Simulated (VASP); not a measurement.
# K3ErC2 (P-3m1) in VASP: a series of runs, part 2 of 2

VASP 6.6.1. Earlier steps stand in the parts before.

### Step 5. Relaxation of cell and atoms, PBE

This run uses another cell than the first one, of 29.45 Å³/atom.

Contents of INCAR:

```
SYSTEM = K3ErC2
PREC = Accurate
ENCUT = 600
EDIFF = 1E-7
ISMEAR = 0
SIGMA = 0.1
LREAL = .FALSE.
LASPH = .TRUE.
NELM = 200
ALGO = Normal
ISIF = 3
LWAVE = .FALSE.
LCHARG = .FALSE.
GGA = PE
IBRION = 2
NSW = 90
EDIFFG = -0.04
GGA_COMPAT = .FALSE.
NELMIN = 4
LMAXMIX = 6
```

Contents of KPOINTS:

```
regular mesh
0
G
  6 6 2
  0 0 0
```

Contents of POSCAR:

```
K3ErC2
1.0
    5.0470517800      0.0000000000      0.0000000000
   -2.5235258900      4.3708750600      0.0000000000
    0.0000000000      0.0000000000      8.0086275600
K Er C
3 1 2
Direct
    0.3333333300      0.6666666700      0.6480000000
    0.6666666700      0.3333333300      0.3520000000
    0.0000000000      0.0000000000      0.5000000000
    0.0000000000      0.0000000000      0.0000000000
    0.3333333300      0.6666666700      0.2479200100
    0.6666666700      0.3333333300      0.7520799900
```

Potentials or basis: VASP PAW PBE potentials, release 64 (K_sv, Er_3, C), 4f in core.

Started as:

```console
> cat potpaw_PBE.64/K_sv/POTCAR potpaw_PBE.64/Er_3/POTCAR potpaw_PBE.64/C/POTCAR > POTCAR
> mpirun -np 1 vasp_std > vasp.out
```

OUTCAR:

```text
SYSTEM = K3ErC2
   PREC = Accurate
   ENCUT = 600
   EDIFF = 1E-7
   ISMEAR = 0
   LREAL = .FALSE.
   LASPH = .TRUE.
   NELM = 200
   ISIF = 3
   GGA = PE
   IBRION = 2
   NSW = 90
   EDIFFG = -0.04
   NELMIN = 4

 ion  position               nearest neighbor table
   1  0.333  0.667  0.648-   3 3.15   3 3.15   3 3.15   2 3.76   2 3.76   2 3.76
   2  0.667  0.333  0.352-   3 3.15   3 3.15   3 3.15   1 3.76   1 3.76   1 3.76
   3  0.000  0.000  0.500-   1 3.15   2 3.15   2 3.15   1 3.15   2 3.15   1 3.15
   4  0.000  0.000  0.000-
   5  0.333  0.667  0.248-
   6  0.667  0.333  0.752-

  LATTYP: Found a hexagonal cell.
 ALAT       =     5.0470517800
 C/A-ratio  =     1.5867932229

  Lattice vectors:

 A1 = (   5.0470517800,   0.0000000000,   0.0000000000)
 A2 = (  -2.5235258900,   4.3708750600,   0.0000000000)
 A3 = (   0.0000000000,   0.0000000000,   8.0086275600)

Analysis of symmetry for initial positions (statically):
=====================================================================
 Subroutine PRICEL returns:
 Original cell was already a primitive cell.

 Routine SETGRP: Setting up the symmetry group for a
 hexagonal supercell.

 Subroutine GETGRP returns: Found 12 space group operations
 (whereof 12 operations were pure point group operations)
 out of a pool of 24 trial point group operations.

The static configuration has the point symmetry D_3d.

Analysis of symmetry for dynamics (positions and initial velocities):
=====================================================================
 Subroutine PRICEL returns:
 Original cell was already a primitive cell.

 Routine SETGRP: Setting up the symmetry group for a
 hexagonal supercell.

 Subroutine GETGRP returns: Found 12 space group operations
 (whereof 12 operations were pure point group operations)
 out of a pool of 24 trial point group operations.

The dynamic configuration has the point symmetry D_3d.

 Subroutine INISYM returns: Found 12 space group operations
[... 104 lines left out ...]
   PSTRESS=    0.0 pullay stress
   NELECT =      44.0000    total number of electrons
   NUPDOWN=      -1.0000    fix difference up-down
   EMIN   =  10.00;   EMAX   =-10.00  energy-range for DOS
   EFERMI =   0.00;   METHOD = LEGACY
   ISMEAR =     0;   SIGMA  =   0.10  broadening in eV -4-tet -1-fermi 0-gaus
   EFERMI_NEDOS =   21; number of points for ismear=-14 and -15
   IALGO  =     38    algorithm
   IMIX   =      4    mixing-type and parameters
     AMIX     =   0.40;   BMIX     =  1.00
     AMIX_MAG =   1.60;   BMIX_MAG =  1.00
  volume/ion in A,a.u.               =      29.45       198.71
  Fermi-wavevector in a.u.,A,eV,Ry     =   1.030001  1.946420 14.434448  1.060902
  Thomas-Fermi vector in A             =   2.164077
   LORBIT       =      0    0 simple, 1 ext, 2 COOP (PROOUT), +10 PAW based schemes
   GGA     = PE    functional components
   LHFCALC =     F    Hartree Fock is set to
   AEXX    =    0.0000 exact exchange contribution
   IVDW    =     0    specifies the selected vdW correction
   LEPSILON=     F    determine dielectric tensor
   LRPA    =     F    only Hartree local field effects (RPA)
 conjugate gradient relaxation of ions
 non-spin polarized calculation
 Gauss-broadening in eV      SIGMA  =   0.10
  energy-cutoff  :      600.00
  volume of cell :      176.67
 maximum number of plane-waves:      5936
   NGX = 21   NGY = 21   NGZ = 31

--------------------------------------- Ionic step        1  -------------------------------------------

 number of electron      43.9999997 magnetization

 Free energy of the ion-electron system (eV)
  ---------------------------------------------------
  ext. energy  EPLUGINS =         0.00000000
  ---------------------------------------------------
  free energy    TOTEN  =       -15.39620205 eV

  energy without entropy =      -15.34061054  energy(sigma->0) =      -15.36840630

------------------------ aborting loop because EDIFF is reached ----------------------------------------

  FORCE on cell =-STRESS in cart. coord.  units (eV):
  Direction    XX          YY          ZZ          XY          YZ          ZX
  --------------------------------------------------------------------------------------
  -------------------------------------------------------------------------------------
  Total       -5.4442182     -5.4442182     -6.1968970      0.0000000      0.0000000      0.0000000
  in kB      -49.3721293    -49.3721294    -56.1979672      0.0000000      0.0000000      0.0000000
  external PRESSURE =     -51.6474086 kB  Pullay stress =       0.0000000 kB
[... 930 lines left out ...]
     25       6.0627      0.00000
     26       6.0627      0.00000

[... ionic steps 4 to 34 ...]

--------------------------------------- Ionic step       35  -------------------------------------------

 number of electron      43.9999984 magnetization

------------------------ aborting loop because EDIFF is reached ----------------------------------------
[... 75 lines left out ...]
--------------------------------------- Ionic step       37  -------------------------------------------

 number of electron      43.9999986 magnetization

 Free energy of the ion-electron system (eV)
  ---------------------------------------------------
  ext. energy  EPLUGINS =         0.00000000
  ---------------------------------------------------
  free energy    TOTEN  =       -20.89263784 eV

  energy without entropy =      -20.85730460  energy(sigma->0) =      -20.87497122

 E-fermi :   1.4667     XC(G=0):  -7.7926

 val. band max:        1.4607985744   @ k =   0.3333   0.1667   0.5000
 cond. band min:       1.5129553237   @ k =   0.1667   0.1667   0.0000
 fundamental gap:      0.0521567493
 Fermi energy:         1.4666865853
[... 437 lines left out ...]
  FREE ENERGIE OF THE ION-ELECTRON SYSTEM (eV)
  ---------------------------------------------------
  free  energy   TOTEN  =       -20.8926378407 eV

  energy  without entropy=      -20.8573045955  energy(sigma->0) =      -20.87497122

 reached required accuracy - stopping structural energy minimisation
```

OSZICAR:

```text
N       E                     dE             d eps       ncg     rms          rms(c)
DAV:   1     0.343672196367E+03    0.34367E+03   -0.21750E+04  1078   0.171E+03
DAV:   2     0.170637603666E+02   -0.32661E+03   -0.32198E+03  1148   0.516E+02
DAV:   3    -0.171949183667E+02   -0.34259E+02   -0.33893E+02  1326   0.127E+02
DAV:   4    -0.199756243258E+02   -0.27807E+01   -0.27034E+01  1320   0.258E+01
[... 511 lines left out ...]
DAV:   6    -0.208926349559E+02   -0.20469E-05   -0.41516E-05  1248   0.381E-02    0.142E-02
DAV:   7    -0.208926365002E+02   -0.15443E-05   -0.82758E-06  1120   0.111E-02    0.398E-03
DAV:   8    -0.208926375486E+02   -0.10485E-05   -0.29812E-07   760   0.504E-03    0.121E-03
DAV:   9    -0.208926378885E+02   -0.33992E-06   -0.43387E-08   454   0.346E-03    0.332E-04
DAV:  10    -0.208926378407E+02    0.47831E-07   -0.22847E-08   424   0.305E-03
  37 F= -.20892638E+02 E0= -.20874971E+02  d E =-.980496E-03
```

Wall time 46 min (1 thread of Intel Xeon Platinum 8488C (Sapphire Rapids), shared host); peak memory 0.41 GiB.

Results:

```
Free energy                           : -20.8926 eV
Relaxed volume                        : 30.04 Å³/atom
Relaxed cell                          : a = 3.990 Å, b = 3.990 Å, c = 13.070 Å, α = 90.00°, β = 90.00°, γ = 120.00°
Space group after relaxing (to 0.1 Å) : P-3m1 (No. 164)
Energy gained by relaxing             : 916.1 meV/atom
Ionic steps                           : 37
Pressure after relaxing               : 0.0 GPa
Largest force after relaxing          : 0.034 eV/Å
Band gap on the k mesh                : zero (bands 22 and 23 overlap by 0.55 eV)
```

Forces in eV/Å, atoms in the order of the input:
```
K    0.000  0.000 -0.012
K    0.000  0.000  0.012
K    0.000  0.000  0.000
Er   0.000  0.000  0.000
C    0.000  0.000  0.034
C    0.000  0.000 -0.034
```

Stress tensor (GPa, compression positive):
```
-0.05  0.00  0.00
 0.00 -0.05  0.00
 0.00  0.00  0.06
```

Step by step:
```
step  energy change (eV)  largest force (eV/Å)  pressure (GPa)  volume (Å³)
   1              0.0000                0.8958           -5.16       176.67
   2             -0.7980                0.9968           -3.84       153.49
   3             -1.2836                1.4247            0.15       129.57
   4             -1.2938                1.5445            1.97       123.46
   5             -1.6549                1.2877            2.60       120.04
   6             -2.1252                0.4498            7.18       110.15
   7             -2.5187                0.2694            3.35       119.06
   8             -2.7197                0.3737            0.18       130.71
   9             -2.7328                0.4017           -0.51       134.34
  10             -2.9323                0.3478           -0.42       136.84
  11             -3.4997                0.4755            0.33       143.06
  12             -4.3906                1.3257            3.65       150.06
  13             -1.8946                3.6286           18.66       145.66
  14             -4.2106                2.0612            8.96       150.95
  15             -3.9876                2.3590           10.48       150.50
  16             -4.0299                2.3336           10.18       151.64
  17             -4.1360                2.2449            9.34       154.98
  18             -4.2467                2.0299            7.81       161.46
  19             -3.9876                1.5632            5.00       173.58
  20             -4.2352                1.9610            7.39       163.82
  21             -4.3196                1.8922            7.00       164.57
  22             -4.5464                1.6951            5.90       166.80
  23             -4.8930                1.3437            3.96       171.17
  24             -5.2410                0.9378            0.88       179.51
  25             -5.2698                0.8876           -0.04       182.39
  26             -5.2701                0.8810           -0.14       182.73
  27             -5.3032                0.8123           -0.12       182.50
  28             -5.3872                0.5973           -0.04       181.82
  29             -5.4799                0.2050            0.25       180.40
  30             -5.4875                0.1241            0.41       179.84
  31             -5.4916                0.0802            0.04       181.58
  32             -5.4919                0.0639           -0.10       182.27
  33             -5.4927                0.0597           -0.09       182.06
  34             -5.4944                0.0470           -0.05       181.42
  35             -5.4954                0.0547            0.03       180.13
  36             -5.4955                0.0479            0.01       180.43
  37             -5.4964                0.0343           -0.01       180.23
```

Final structure:
```
K Er C
1.0
     3.99037    0.00000    0.00000
    -1.99519    3.45576    0.00000
     0.00000    0.00000   13.07007
K Er C
3 1 2
Direct
  0.33333 0.66667 0.78706
  0.66667 0.33333 0.21294
  0.00000 0.00000 0.50000
  0.00000 0.00000 0.00000
  0.33333 0.66667 0.06961
  0.66667 0.33333 0.93039
```

Levels at points of the mesh, in eV from the Fermi level:
| k point | band 19 | band 20 | band 21 | band 22 | band 23 | band 24 | band 25 | band 26 |
| --- | --- | --- | --- | --- | --- | --- | --- | --- |
| (0.00, 0.00, 0.00) | -2.11 | -2.11 | -1.76 | -1.19 | 0.54 | 0.96 | 0.96 | 1.30 |
| (0.50, 0.00, 0.00) | -1.15 | -0.77 | -0.40 | -0.26 | 0.33 | 0.46 | 1.05 | 1.12 |
| (0.00, 0.00, 0.50) | -2.20 | -2.11 | -2.11 | -0.40 | -0.29 | 0.96 | 0.96 | 1.64 |
| (0.50, 0.00, 0.50) | -1.16 | -0.77 | -0.40 | -0.27 | 0.32 | 0.48 | 0.85 | 1.37 |

Caveat: the k points lie up to 0.30 Å⁻¹ apart in the final cell, too coarse for converged energies and pressures of a metal; a cell axis changed by over 15 % at a fixed basis, so the end point is rough; spin-orbit coupling is left out, which moves the levels of the heavy elements; the 4f electrons are frozen in the core, so they carry no moment and show no levels. Spin polarisation is off, so any magnetic state and its effect on volume and gap are missing.

### Step 6. Single point, PBE

This run uses another cell than the first one, of 32.36 Å³/atom.

Contents of INCAR:

```
SYSTEM = K3ErC2
ALGO = Normal
EDIFF = 1E-6
ENCUT = 600
GGA = PE
GGA_COMPAT = .FALSE.
ISIF = 2
ISMEAR = 0
LASPH = .TRUE.
LCHARG = .FALSE.
LMAXMIX = 6
LREAL = .FALSE.
LWAVE = .FALSE.
NBANDS = 31
NELM = 200
PREC = Accurate
SIGMA = 0.1
```

Contents of KPOINTS:

```
k-points
0
G
  12 12 4
  0 0 0
```

Contents of POSCAR:

```
K3ErC2
1.0
    3.9321281342      0.0000000000      0.0000000000
   -1.9660640671      3.4053228552      0.0000000000
    0.0000000000      0.0000000000     14.5000087359
K Er C
3 1 2
Direct
    0.3333333333      0.6666666667      0.7980965961
    0.6666666667      0.3333333333      0.2019034039
    0.0000000000      0.0000000000      0.5000000000
    0.0000000000      0.0000000000      0.0000000000
    0.3333333333      0.6666666667      0.0653143429
    0.6666666667      0.3333333333      0.9346856571
```

Potentials or basis: VASP PAW PBE potentials, release 64 (K_sv, Er_3, C), 4f in core.

Started as:

```console
> cat potpaw_PBE.64/K_sv/POTCAR potpaw_PBE.64/Er_3/POTCAR potpaw_PBE.64/C/POTCAR > POTCAR
> mpirun -np 1 vasp_std > vasp.out
```

Wall time 11 min (1 thread of Intel Xeon Platinum 8488C (Sapphire Rapids), shared host); peak memory 0.66 GiB.

The run converged. Its results:

```
Free energy            : -21.2483 eV
Pressure               : 0.2 GPa
Largest force          : 0.021 eV/Å
Band gap on the k mesh : zero (bands 22 and 23 overlap by 0.65 eV)
```

Forces in eV/Å, atoms in the order of the input:
```
K    0.000  0.000 -0.019
K    0.000  0.000  0.019
K    0.000  0.000  0.000
Er   0.000  0.000  0.000
C    0.000  0.000  0.021
C    0.000  0.000 -0.021
```

Stress tensor (GPa, compression positive):
```
0.21 0.00 0.00
0.00 0.21 0.00
0.00 0.00 0.10
```

Levels at points of the mesh, in eV from the Fermi level:
| k point | band 19 | band 20 | band 21 | band 22 | band 23 | band 24 | band 25 | band 26 |
| --- | --- | --- | --- | --- | --- | --- | --- | --- |
| (0.00, 0.00, 0.00) | -1.97 | -1.97 | -1.81 | -1.18 | 0.30 | 0.89 | 1.05 | 1.05 |
| (0.50, 0.00, 0.00) | -1.17 | -0.76 | -0.33 | -0.22 | 0.36 | 0.81 | 1.29 | 1.36 |
| (0.00, 0.00, 0.50) | -2.15 | -1.97 | -1.97 | -0.52 | -0.48 | 1.05 | 1.05 | 1.30 |
| (0.50, 0.00, 0.50) | -1.17 | -0.76 | -0.33 | -0.22 | 0.35 | 0.82 | 1.19 | 1.51 |

Caveat: spin-orbit coupling is left out, which moves the levels of the heavy elements; the 4f electrons are frozen in the core, so they carry no moment and show no levels. Spin polarisation is off, so any magnetic state and its effect on volume and gap are missing.

### Step 7. Summary

```tsv
task	cell	k mesh	gap on the mesh (eV)	pressure (GPa)	relaxed volume (Å³/atom)	largest force (eV/Å)
relaxation of cell and atoms	relaxed from a = 3.922, b = 3.922, c = 14.534 Å, angles 90.0, 90.0, 120.0°, 6 atoms, atomic positions A	12 × 12 × 4	none	0.0	32.46	-
single point	a = 5.047, b = 5.047, c = 8.009 Å, angles 90.0, 90.0, 120.0°, 6 atoms, atomic positions B	6 × 6 × 2	none	-5.2	-	0.90
single point	a = 3.922, b = 3.922, c = 14.534 Å, angles 90.0, 90.0, 120.0°, 6 atoms, atomic positions A	6 × 6 × 2	none	0.1	-	-
relaxation of cell and atoms	relaxed from a = 5.047, b = 5.047, c = 8.009 Å, angles 90.0, 90.0, 120.0°, 6 atoms, atomic positions B	6 × 6 × 2	none	0.0	30.04	0.03
single point	a = 3.932, b = 3.932, c = 14.500 Å, angles 90.0, 90.0, 120.0°, 6 atoms, atomic positions C	12 × 12 × 4	none	0.2	-	0.02
```

Alike in all rows: level PBE; potentials or basis VASP PAW PBE potentials, release 64 (K_sv, Er_3, C), 4f in core; no spin polarisation; cutoff (eV) 600; smearing gaussian 0.1 eV.

Caveats: some runs use coarse meshes; spin-orbit coupling is left out, which moves the levels of the heavy elements; the 4f electrons are frozen in the core, so they carry no moment and show no levels; a cell axis changed by over 15 % at a fixed basis, so the end point is rough (at least some runs).

Total energies depend on the potentials used, so only differences within one code and one set of settings carry meaning.

The gap in the log of VASP goes by the Fermi energy; the results here count the filled bands.